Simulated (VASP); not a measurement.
Here is a VASP 6.6.1 calculation.

INCAR

```
PREC     = Accurate       # precision mode
ENCUT    = 520            # plane-wave cutoff, eV
EDIFF    = 1E-8           # SCF threshold, eV
ISMEAR   = -1             # smearing method
SIGMA    = 0.01           # smearing width, eV
LREAL    = Auto         
LASPH    = True           # aspherical terms in the spheres
NELM     = 100            # most SCF steps
ALGO     = Normal         # electronic algorithm
ISIF     = 2              # what is computed and relaxed
LWAVE    = False          # write WAVECAR
LCHARG   = False          # write CHGCAR
GGA      = PE             # functional
LEFG     = True         
NELECT   = 280.0        
NBANDS   = 164            # bands
```

File KPOINTS:

```
regular mesh
0
Gamma
  3 3 2
```

The input POSCAR:

```
Ti11AsO24
1.0
    4.5922000000      4.5922000000      0.0000000000
   -4.5922000000      4.5922000000      0.0000000000
    0.0000000000      0.0000000000      8.8722000000
As Ti O
1 11 24
Direct
    0.0000000000      0.0000000000      0.0000000000
    0.0000000000      0.0000000000      0.3333333333
    0.0000000000      0.0000000000      0.6666666667
    0.5000000000      0.5000000000      0.0000000000
    0.5000000000      0.5000000000      0.3333333333
    0.5000000000      0.5000000000      0.6666666667
    0.5000000000      0.0000000000      0.1666666667
    0.5000000000      0.0000000000      0.5000000000
    0.5000000000      0.0000000000      0.8333333333
    0.0000000000      0.5000000000      0.1666666667
    0.0000000000      0.5000000000      0.5000000000
    0.0000000000      0.5000000000      0.8333333333
    0.3049600000      0.0000000000      0.0000000000
    0.3049600000      0.0000000000      0.3333333333
    0.3049600000      0.0000000000      0.6666666667
    0.8049600000      0.5000000000      0.0000000000
    0.8049600000      0.5000000000      0.3333333333
    0.8049600000      0.5000000000      0.6666666667
    0.5000000000      0.3049600000      0.1666666667
    0.5000000000      0.3049600000      0.5000000000
    0.5000000000      0.3049600000      0.8333333333
    0.0000000000      0.8049600000      0.1666666667
    0.0000000000      0.8049600000      0.5000000000
    0.0000000000      0.8049600000      0.8333333333
    0.6950400000      0.0000000000      0.0000000000
    0.6950400000      0.0000000000      0.3333333333
    0.6950400000      0.0000000000      0.6666666667
    0.1950400000      0.5000000000      0.0000000000
    0.1950400000      0.5000000000      0.3333333333
    0.1950400000      0.5000000000      0.6666666667
    0.5000000000      0.6950400000      0.1666666667
    0.5000000000      0.6950400000      0.5000000000
    0.5000000000      0.6950400000      0.8333333333
    0.0000000000      0.1950400000      0.1666666667
    0.0000000000      0.1950400000      0.5000000000
    0.0000000000      0.1950400000      0.8333333333
```

Potentials or basis: VASP PAW PBE potentials, release 64 (As, Ti_sv, O).

Launch:

```bash
$ cat potpaw_PBE.64/As/POTCAR potpaw_PBE.64/Ti_sv/POTCAR potpaw_PBE.64/O/POTCAR > POTCAR
$ mpirun -np 1 vasp_std > vasp.out
```

(1) Estimate the largest force.

Answers

(1) 1.979 eV/Å.

Caveat: the cell carries a net charge on a neutralising background, which shifts energy and pressure; without QUAD_EFG the Cq values of the log hold for a quadrupole moment of 1 mb, not for the nuclei.

The VASP run behind this (36 atoms in its input) took 12 min of wall time on one MPI rank of Intel Xeon 6975P-C (Granite Rapids). The host was shared with other jobs.
